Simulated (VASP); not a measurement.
Input of a VASP 6.6.1 run:

INCAR

```
SYSTEM = In3PN2
  ALGO = Normal
  EDIFF = 1E-7
  EDIFFG = -0.08
  ENCUT = 600
  GGA = PE
  GGA_COMPAT = .False.
  IBRION = 2
  ISIF = 3
  ISMEAR = 0
  LASPH = .True.
  LCHARG = .False.
  LREAL = .False.
  LWAVE = .False.
  NELM = 120
  NELMIN = 4
  NSW = 36
  PREC = Accurate
  SIGMA = 0.15
```

KPOINTS

```
k-points
0
Gamma
  3 3 2
  0 0 0
```

Contents of POSCAR:

```
In3PN2
1.0
    4.0384056400      0.0000000000      0.0000000000
   -2.0192028200      3.4973618800      0.0000000000
    0.0000000000      0.0000000000      7.0914103800
In P N
3 1 2
Direct
    0.6666666700      0.3333333300      0.8504758500
    0.3333333300      0.6666666700      0.1495241500
    0.0000000000      0.0000000000      0.0000000000
    0.0000000000      0.0000000000      0.5000000000
    0.6666666700      0.3333333300      0.1857560900
    0.3333333300      0.6666666700      0.8142439100
```

Potentials or basis: VASP PAW PBE potentials, release 64 (In_d, P, N).

Command:

```bash
$ cat potpaw_PBE.64/In_d/POTCAR potpaw_PBE.64/P/POTCAR potpaw_PBE.64/N/POTCAR > POTCAR
$ mpirun -np 1 vasp_std > vasp.out
```

(1) Estimate the space group after relaxing (to 0.1 Å).

(2) What does it give for the relaxed cell?

Answers

(1) P-3m1 (No. 164).

(2) a = 3.523 Å, b = 3.523 Å, c = 8.845 Å, α = 90.00°, β = 90.00°, γ = 120.00°.

Caveat: a cell axis changed by over 15 % at a fixed basis, so the end point is rough.

Timing: the PBE cell relaxation behind this (6 atoms in its input) took 25 min of wall time on one MPI rank of Intel Xeon 8481C. The host was shared, so the time is rough.
